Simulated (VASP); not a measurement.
SiO2, 12 atoms in the cell. The typed cell holds 12 atoms: a = 6.819 Å, b = 6.819 Å, c = 6.810 Å, α = 98.80°, β = 97.88°, γ = 135.04°. 

```yaml
Program: VASP 6.6.1
Task: single point
Functional: LDA
Potentials_or_basis: VASP PAW LDA potentials, release 64 (Si, O)
Cutoff: 520 eV
k_mesh: 6 × 6 × 6
Occupations: gaussian, width 0.02 eV
Spin: no spin polarisation
Dipole_correction: no
Further_INCAR_settings: ALGO = Normal; EDIFF = 1e-06; NBANDS = 44
```

Potentials or basis: VASP PAW LDA potentials, release 64 (Si, O).

Command:

```sh
$ cat potpaw_LDA.64/Si/POTCAR potpaw_LDA.64/O/POTCAR > POTCAR
$ mpirun -np 1 vasp_std > vasp.out
```

Hardware: 1 thread of Oxide Virtual Turin-like Processor, on a shared host.

Problem. How long does it take, and how much memory?

Solution. Run time: 52 min on 1 thread of Oxide Virtual Turin-like Processor, on a shared host, peak memory 0.75 GiB. Counts: scf iterations 15, k points 112.
